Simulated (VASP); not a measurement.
# Sr2VWO6 (Fm-3m) in VASP: single point with PBEsol

Aim: the single point of Sr2VWO6 with PBEsol.

All numbers are computed with VASP 6.6.1; they aren't measurements. Logs are shortened: lines on timing, memory, paths and dates and some standing lists are left out, and cuts for length are marked.

## (1) The cell of the first run

It takes space group Fm-3m (No. 225, cubic). The conventional cell has a = 7.868 Å, b = 7.868 Å, c = 7.868 Å, α = 90.00°, β = 90.00°, γ = 90.00°. V (site symmetry m-3m) has 6 O at 1.77 Å within 2.4 Å. W (site symmetry m-3m) has 6 O at 2.16 Å within 2.9 Å. Within 2.4 Å of O (site symmetry 4mm) lie 1 V at 1.77 Å and 1 W at 2.16 Å. Within 3.7 Å of Sr (site symmetry -43m) lie 12 O at 2.79 Å and 4 V at 3.41 Å and 4 W at 3.41 Å.

## (2) Single point, PBEsol

The input, INCAR:

```
SYSTEM = Sr2VWO6
  PREC = Accurate
  ENCUT = 520
  EDIFF = 1E-7
  ISMEAR = -1
  SIGMA = 0.1
  LREAL = .False.
  LASPH = .True.
  NELM = 100
  ALGO = Fast
  ISIF = 2
  LWAVE = .False.
  LCHARG = .False.
  GGA = PS
  NBANDS = 52
```

The input, KPOINTS:

```
regular mesh
0
Gamma
  8 8 8
  0 0 0
```

The input, POSCAR:

```
Sr2VWO6
1.0
    0.0000000000      3.9341917700      3.9341917700
    3.9341917700      0.0000000000      3.9341917700
    3.9341917700      3.9341917700      0.0000000000
V W O Sr
1 1 6 2
Direct
    0.5000000000      0.5000000000      0.5000000000
    0.0000000000      0.0000000000      0.0000000000
    0.7250000000      0.2750000000      0.2750000000
    0.2750000000      0.7250000000      0.2750000000
    0.2750000000      0.7250000000      0.7250000000
    0.7250000000      0.2750000000      0.7250000000
    0.2750000000      0.2750000000      0.7250000000
    0.7250000000      0.7250000000      0.2750000000
    0.2500000000      0.2500000000      0.2500000000
    0.7500000000      0.7500000000      0.7500000000
```

Potentials or basis: VASP PAW PBE potentials, release 64 (V_sv, W_sv, O, Sr_sv).

Run with:

```console
$ cat potpaw_PBE.64/V_sv/POTCAR potpaw_PBE.64/W_sv/POTCAR potpaw_PBE.64/O/POTCAR potpaw_PBE.64/Sr_sv/POTCAR > POTCAR
$ mpirun -np 1 vasp_std > vasp.out
```

OUTCAR:

```text
SYSTEM = Sr2VWO6
   PREC = Accurate
   ENCUT = 520
   EDIFF = 1E-7
   ISMEAR = -1
   LREAL = .False.
   LASPH = .True.
   NELM = 100
   ISIF = 2
   GGA = PS

 ion  position               nearest neighbor table
   1  0.500  0.500  0.500-   3 1.77   4 1.77   5 1.77   6 1.77   7 1.77   8 1.77   9 3.41   9 3.41
                             9 3.41   9 3.41  10 3.41  10 3.41  10 3.41  10 3.41
   2  0.000  0.000  0.000-   3 2.16   4 2.16   5 2.16   6 2.16   7 2.16   8 2.16  10 3.41  10 3.41
                            10 3.41   9 3.41  10 3.41   9 3.41   9 3.41   9 3.41
   3  0.725  0.275  0.275-   1 1.77   2 2.16   9 2.79  10 2.79  10 2.79   9 2.79
   4  0.275  0.725  0.275-   1 1.77   2 2.16   9 2.79  10 2.79  10 2.79   9 2.79
   5  0.275  0.725  0.725-   1 1.77   2 2.16   9 2.79   9 2.79  10 2.79  10 2.79
   6  0.725  0.275  0.725-   1 1.77   2 2.16   9 2.79   9 2.79  10 2.79  10 2.79
   7  0.275  0.275  0.725-   1 1.77   2 2.16   9 2.79  10 2.79  10 2.79   9 2.79
   8  0.725  0.725  0.275-   1 1.77   2 2.16   9 2.79   9 2.79  10 2.79  10 2.79
   9  0.250  0.250  0.250-   5 2.79   6 2.79   7 2.79   4 2.79   5 2.79   8 2.79   3 2.79   6 2.79
                             8 2.79   3 2.79   4 2.79   7 2.79   1 3.41   2 3.41   2 3.41   1 3.41
  10  0.750  0.750  0.750-   4 2.79   5 2.79   7 2.79   3 2.79   6 2.79   7 2.79   3 2.79   4 2.79
                             8 2.79   5 2.79   6 2.79   8 2.79   1 3.41   2 3.41   1 3.41   1 3.41

  LATTYP: Found a face centered cubic cell.
 ALAT       =     7.8683835400

  Lattice vectors:

 A1 = (   0.0000000000,   3.9341917700,   3.9341917700)
 A2 = (   3.9341917700,   0.0000000000,   3.9341917700)
 A3 = (   3.9341917700,   3.9341917700,   0.0000000000)

Analysis of symmetry for initial positions (statically):
=====================================================================
 Subroutine PRICEL returns:
 Original cell was already a primitive cell.

 Routine SETGRP: Setting up the symmetry group for a
 face centered cubic supercell.

 Subroutine GETGRP returns: Found 48 space group operations
 (whereof 48 operations were pure point group operations)
 out of a pool of 48 trial point group operations.

The static configuration has the point symmetry O_h .

Analysis of symmetry for dynamics (positions and initial velocities):
=====================================================================
 Subroutine PRICEL returns:
 Original cell was already a primitive cell.

 Routine SETGRP: Setting up the symmetry group for a
 face centered cubic supercell.

 Subroutine GETGRP returns: Found 48 space group operations
 (whereof 48 operations were pure point group operations)
 out of a pool of 48 trial point group operations.

The dynamic configuration has the point symmetry O_h .

 Subroutine INISYM returns: Found 48 space group operations
 (whereof 48 operations are pure point group operations),
 and found     1 'primitive' translations

----------------------------------------------------------------------------------------

                                     Primitive cell

  volume of cell :     121.7858

  direct lattice vectors                    reciprocal lattice vectors
     0.000000000  3.934191770  3.934191770    -0.127090907  0.127090907  0.127090907
     3.934191770  0.000000000  3.934191770     0.127090907 -0.127090907  0.127090907
     3.934191770  3.934191770  0.000000000     0.127090907  0.127090907 -0.127090907

  length of vectors
     5.563787358  5.563787358  5.563787358     0.220127908  0.220127908  0.220127908

  position of ions in fractional coordinates (direct lattice)
     0.500000000  0.500000000  0.500000000
     0.000000000  0.000000000  0.000000000
     0.725000000  0.275000000  0.275000000
     0.275000000  0.725000000  0.275000000
     0.275000000  0.725000000  0.725000000
     0.725000000  0.275000000  0.725000000
     0.275000000  0.275000000  0.725000000
     0.725000000  0.725000000  0.275000000
     0.250000000  0.250000000  0.250000000
     0.750000000  0.750000000  0.750000000

  ion indices of the primitive-cell ions
   primitive index   ion index
                 1           1
                 2           2
                 3           3
                 4           4
                 5           5
                 6           6
                 7           7
                 8           8
                 9           9
                10          10

----------------------------------------------------------------------------------------

 KPOINTS: regular mesh

Automatic generation of k-mesh.
 Grid dimensions read from file:
 generate k-points for:    8    8    8

 Generating k-lattice:

  Cartesian coordinates                     Fractional coordinates (reciprocal lattice)
    -0.015886363  0.015886363  0.015886363     0.125000000  0.000000000  0.000000000
     0.015886363 -0.015886363  0.015886363     0.000000000  0.125000000  0.000000000
     0.015886363  0.015886363 -0.015886363     0.000000000  0.000000000  0.125000000

  Length of vectors
     0.027515988  0.027515988  0.027515988

  Shift w.r.t. Gamma in fractional coordinates (k-lattice)
     0.000000000  0.000000000  0.000000000

 Subroutine IBZKPT returns following result:
 ===========================================

 Found     29 irreducible k-points:

 Following reciprocal coordinates:
            Coordinates               Weight
  0.000000  0.000000  0.000000      1.000000
  0.125000  0.000000  0.000000      8.000000
  0.250000  0.000000  0.000000      8.000000
  0.375000  0.000000  0.000000      8.000000
  0.500000  0.000000  0.000000      4.000000
  0.125000  0.125000  0.000000      6.000000
[... 16 lines left out ...]
  0.500000  0.250000  0.125000     48.000000
 -0.375000  0.250000  0.125000     24.000000
 [... further k-points ...]
   k-points           NKPTS =     29   k-points in BZ     NKDIM =     29   number of bands    NBANDS=     52
   number of dos      NEDOS =    301   number of ions     NIONS =     10
   total plane-waves  NPLWV =  74088
   dimension x,y,z NGX =    42 NGY =   42 NGZ =   42
   dimension x,y,z NGXF=    84 NGYF=   84 NGZF=   84
   ions per type =               1   1   6   2
   NGX,Y,Z   is equivalent  to a cutoff of  12.55, 12.55, 12.55 a.u.
   NGXF,Y,Z  is equivalent  to a cutoff of  25.10, 25.10, 25.10 a.u.
 SYSTEM =  Sr2VWO6
   PREC   = accura    normal or accurate (medium, high low for compatibility)
   ISTART =      0    job   : 0-new  1-cont  2-samecut
   ICHARG =      2    charge: 1-file 2-atom 10-const
   ISPIN  =      1    spin polarized calculation?
   LNONCOLLINEAR =      F non collinear calculations
   LSORBIT =      F    spin-orbit coupling
   LASPH  =      T    aspherical Exc in radial PAW
   ENCUT  =  520.0 eV  38.22 Ry    6.18 a.u.  10.34 10.34 10.34*2*pi/ulx,y,z
   NELM   =    100;   NELMIN=  2; NELMDL= -5     # of ELM steps
   EDIFF  = 0.1E-06   stopping-criterion for ELM
   LREAL  =      F    real-space projection
   EDIFFG = 0.1E-05   stopping-criterion for IOM
   NSW    =      0    number of steps for IOM
   IBRION =     -1    ionic relax: 0-MD 1-quasi-New 2-CG
   NFREE  =      0    steps in history (QN), initial steepest desc. (CG)
   ISIF   =      2    stress and relaxation
   ISYM   =      2    0-nonsym 1-usesym 2-fastsym
   POTIM  = 0.5000    time-step for ionic-motion
   TEBEG  =    0.0;   TEEND  =   0.0 temperature during run
   PSTRESS=    0.0 pullay stress
   NELECT =      83.0000    total number of electrons
   NUPDOWN=      -1.0000    fix difference up-down
   EMIN   =  10.00;   EMAX   =-10.00  energy-range for DOS
   EFERMI =   0.00;   METHOD = LEGACY
   ISMEAR =    -1;   SIGMA  =   0.10  broadening in eV -4-tet -1-fermi 0-gaus
   EFERMI_NEDOS =   21; number of points for ismear=-14 and -15
   IALGO  =     68    algorithm
   IMIX   =      4    mixing-type and parameters
     AMIX     =   0.40;   BMIX     =  1.00
     AMIX_MAG =   1.60;   BMIX_MAG =  1.00
  volume/ion in A,a.u.               =      12.18        82.19
  Fermi-wavevector in a.u.,A,eV,Ry     =   1.440684  2.722498 28.239841  2.075570
  Thomas-Fermi vector in A             =   2.559400
   LORBIT       =      0    0 simple, 1 ext, 2 COOP (PROOUT), +10 PAW based schemes
   GGA     = PS    functional components
   LHFCALC =     F    Hartree Fock is set to
   AEXX    =    0.0000 exact exchange contribution
   IVDW    =     0    specifies the selected vdW correction
   LEPSILON=     F    determine dielectric tensor
   LRPA    =     F    only Hartree local field effects (RPA)
 non-spin polarized calculation
 RMM-DIIS sequential band-by-band and
  energy-cutoff  :      520.00
  volume of cell :      121.79
 maximum number of plane-waves:      3306
 NGX is ok and might be reduce to    42
   NGX = 21   NGY = 21   NGZ = 21

 number of electron      83.0000027 magnetization

 Free energy of the ion-electron system (eV)
  ---------------------------------------------------
  ext. energy  EPLUGINS =         0.00000000
  ---------------------------------------------------
  free energy    TOTEN  =       -82.02308850 eV

  energy without entropy =      -81.89593168  energy(sigma->0) =      -81.95951009

 E-fermi :   6.6028     XC(G=0): -11.6508

 val. band max:        6.6016765295   @ k =  -0.2500   0.2500   0.0000
 cond. band min:       6.6389402380   @ k =  -0.3750   0.2500   0.1250
 fundamental gap:      0.0372637084
 Fermi energy:         6.6027937033

 k-point     1 :       0.0000    0.0000    0.0000
  band No.  band energies     occupation
      1     -69.0979      2.00000
      2     -59.0135      2.00000
      3     -33.2487      2.00000
      4     -33.2487      2.00000
      5     -33.2487      2.00000
      6     -33.1560      2.00000
[... 44 lines left out ...]
     51      10.5890      0.00000
     52      10.5928      0.00000

 k-point     2 :       0.1250    0.0000    0.0000
  band No.  band energies     occupation
      1     -69.0979      2.00000
      2     -59.0135      2.00000
      3     -33.2483      2.00000
      4     -33.2482      2.00000
      5     -33.2482      2.00000
      6     -33.1567      2.00000
[... 44 lines left out ...]
     51      10.7479      0.00000
     52      10.7567      0.00000

 k-point     3 :       0.2500    0.0000    0.0000
  band No.  band energies     occupation
      1     -69.0979      2.00000
      2     -59.0135      2.00000
      3     -33.2472      2.00000
      4     -33.2468      2.00000
      5     -33.2468      2.00000
      6     -33.1584      2.00000
[... 44 lines left out ...]
     51      10.1946      0.00000
     52      11.0884      0.00000
[... 1046 lines left out ...]
 k-point    23 :       0.5000    0.2500    0.1250
  band No.  band energies     occupation
      1     -69.0979      2.00000
      2     -59.0135      2.00000
      3     -33.2493      2.00000
      4     -33.2465      2.00000
      5     -33.2456      2.00000
      6     -33.1597      2.00000
[... 44 lines left out ...]
     51      11.5926      0.00000
     52      11.8946      0.00000

 k-point    24 :      -0.3750    0.2500    0.1250
  band No.  band energies     occupation
      1     -69.0979      2.00000
      2     -59.0135      2.00000
      3     -33.2482      2.00000
      4     -33.2479      2.00000
      5     -33.2450      2.00000
      6     -33.1603      2.00000
[... 44 lines left out ...]
     51      11.5322      0.00000
     52      11.5925      0.00000

 [... further k-points ...]

------------------------ aborting loop because EDIFF is reached ----------------------------------------

  FORCE on cell =-STRESS in cart. coord.  units (eV):
  Direction    XX          YY          ZZ          XY          YZ          ZX
  --------------------------------------------------------------------------------------
  -------------------------------------------------------------------------------------
  Total        0.6062320      0.6062320      0.6062320     -0.0000000     -0.0000000     -0.0000000
  in kB        7.9754068      7.9754068      7.9754068     -0.0000000     -0.0000000     -0.0000000
  external PRESSURE =       7.9754068 kB  Pullay stress =       0.0000000 kB

 VOLUME and BASIS-vectors are now :
 -----------------------------------------------------------------------------
  energy-cutoff  :      520.00
  volume of cell :      121.79
      direct lattice vectors                 reciprocal lattice vectors
     0.000000000  3.934191770  3.934191770    -0.127090907  0.127090907  0.127090907
     3.934191770  0.000000000  3.934191770     0.127090907 -0.127090907  0.127090907
     3.934191770  3.934191770  0.000000000     0.127090907  0.127090907 -0.127090907

 POSITION                                       TOTAL-FORCE (eV/Angst)
 -----------------------------------------------------------------------------------
      3.93419      3.93419      3.93419         0.000000      0.000000      0.000000
      0.00000      0.00000      0.00000         0.000000      0.000000      0.000000
      2.16381      3.93419      3.93419        -6.099755      0.000000      0.000000
      3.93419      2.16381      3.93419         0.000000     -6.099755      0.000000
      5.70458      3.93419      3.93419         6.099755      0.000000      0.000000
      3.93419      5.70458      3.93419         0.000000      6.099755      0.000000
      3.93419      3.93419      2.16381         0.000000      0.000000     -6.099755
      3.93419      3.93419      5.70458         0.000000      0.000000      6.099755
      1.96710      1.96710      1.96710        -0.000000     -0.000000     -0.000000
      5.90129      5.90129      5.90129         0.000000      0.000000     -0.000000
 -----------------------------------------------------------------------------------
    total drift:                               -0.000000      0.000000      0.000000

  FREE ENERGIE OF THE ION-ELECTRON SYSTEM (eV)
  ---------------------------------------------------
  free  energy   TOTEN  =       -82.0230884956 eV

  energy  without entropy=      -81.8959316759  energy(sigma->0) =      -81.95951009
```

It took 31 min on 1 thread of AMD EPYC 7R43 (Zen 3), shared host; peak memory 0.35 GiB.

What came out:

| Quantity | Value |
| --- | --- |
| Free energy | -82.0231 eV |
| Pressure | 0.8 GPa |
| Largest force | 6.100 eV/Å |
| Band gap on the k mesh | zero (an odd number of electrons rules out a gap without spin polarisation) |

Forces on the atoms (eV/Å):
```
V    0.000  0.000  0.000
W    0.000  0.000  0.000
O   -6.100  0.000  0.000
O    0.000 -6.100  0.000
O    6.100  0.000  0.000
O    0.000  6.100  0.000
O    0.000  0.000 -6.100
O    0.000  0.000  6.100
Sr   0.000  0.000  0.000
Sr   0.000  0.000  0.000
```

Levels at points of the mesh, in eV from the Fermi level:
```
           k point  band 37  band 38  band 39  band 40  band 41  band 42  band 43  band 44  band 45  band 46
(0.00, 0.00, 0.00)    -3.17    -2.60    -2.60    -2.60    -1.42    -1.42    -1.42     1.76     1.77     1.96
(0.50, 0.00, 0.00)    -3.56    -3.32    -3.32    -3.00     0.14     0.19     0.19     0.74     0.90     0.90
(0.50, 0.50, 0.00)    -4.27    -3.50    -3.50    -2.68    -1.31     0.77     0.77     1.33     1.33     1.72
```

Caveat: the PAW data sets were made with another functional, which shifts forces and pressure a little; spin-orbit coupling is left out, which moves the levels of the heavy elements; an odd number of electrons without spin polarisation forces a metal; a magnetic or distorted state may lie lower; the run has no spin polarisation; semilocal functionals often make such compounds metallic where correlation or magnetic order opens a gap, which also shifts bond lengths.
